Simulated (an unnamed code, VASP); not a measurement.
PbSe: VASP beside the unnamed code

```
Pb Se
1.0
     0.00000   12.00080    3.12544
     3.11815    0.00000    3.12544
     3.11815   12.00080    0.00000
Pb Se
2 2
Direct
  0.19073 0.80527 0.19473
  0.80527 0.19073 0.80927
  0.67442 0.29558 0.70442
  0.29558 0.67442 0.32558
```

Alike in both runs: task single point; functional PBE; k mesh 8 × 8 × 8; occupations gaussian, width 0.05 eV; no spin polarisation.

|  | VASP | unnamed code |
| --- | --- | --- |
| version | VASP 6.6.1 | unnamed code |
| potentials or method | VASP PAW PBE potentials, release 64 (Pb_d, Se) | scalar-relativistic, plane waves, PAW |
| plane-wave cutoff (eV) | 520 | 420 |
| valence electrons in the cell | 40 | 60 |

```tsv
	VASP	unnamed code	unnamed code less VASP
gap on the k mesh at the Fermi level (eV)	1.55	1.55	0.000
least direct gap on the mesh (eV)	1.60	1.60	0.000
pressure (GPa)	0.0	0.0	0.00
rms of the force components (eV/Å)	0.014	0.014	-0.0003
```

Atom by atom the forces differ by 0.005 eV/Å (rms over components). The functional is the same, so the differences come from potentials, cutoffs and numerics. VASP's potentials hold 40 valence electrons a cell and the unnamed code's 60, so a difference there can come from the potentials and not from the codes.

Neither program's run includes spin-orbit coupling.

Run times:

- unnamed code: 2.4 s of wall time on 8 threads of an AMD EPYC 9R45 (Zen 5), started by `dft run input.yaml --threads 8 --pin off --max-ram 15360MiB --backend cpu --events-out ev --progress --plain --runs-dir out`.

Each time is that of a single run on a host shared with other jobs, which can slow it. A run may also have computed things that aren't shown. The unnamed code was a development build.
